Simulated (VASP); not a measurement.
Input of a VASP 6.6.1 run:

The input INCAR:

```
SYSTEM = AlP3
PREC = Accurate ; ENCUT = 500
EDIFF = 1E-6 ; ISMEAR = 0
SIGMA = 0.1 ; LREAL = .FALSE.
LASPH = .TRUE. ; NELM = 120
ALGO = Normal ; ISIF = 2
LWAVE = .FALSE. ; LCHARG = .TRUE.
GGA = PE ; LELF = .TRUE.
LVHAR = .TRUE. ; NBANDS = 17
GGA_COMPAT = .FALSE.
```

KPOINTS

```
regular mesh
0
G
  4 4 4
  0 0 0
```

File POSCAR:

```
AlP3
1.0
    4.6513799467      0.0000000000      0.0000000000
    0.0000000000      4.6513799467      0.0000000000
    0.0000000000      0.0000000000      4.6513799467
Al P
1 3
Direct
    0.0000000000      0.0000000000      0.0000000000
    0.5000000000      0.0000000000      0.0000000000
    0.0000000000      0.5000000000      0.0000000000
    0.0000000000      0.0000000000      0.5000000000
```

Potentials or basis: VASP PAW PBE potentials, release 64 (Al, P).

The run is started by

```bash
$ cat potpaw_PBE.64/Al/POTCAR potpaw_PBE.64/P/POTCAR > POTCAR
$ mpirun -np 1 vasp_std > vasp.out
```

What does it give for the pressure?

0.2 GPa.

Estimate the band gap on the k mesh.

zero (bands 9 and 10 overlap by 1.06 eV).

Cost: the PBE single point behind this (4 atoms in its input) took 9.9 s of wall time on one MPI rank of Intel Xeon 8481C. The host was shared, so the time is rough.
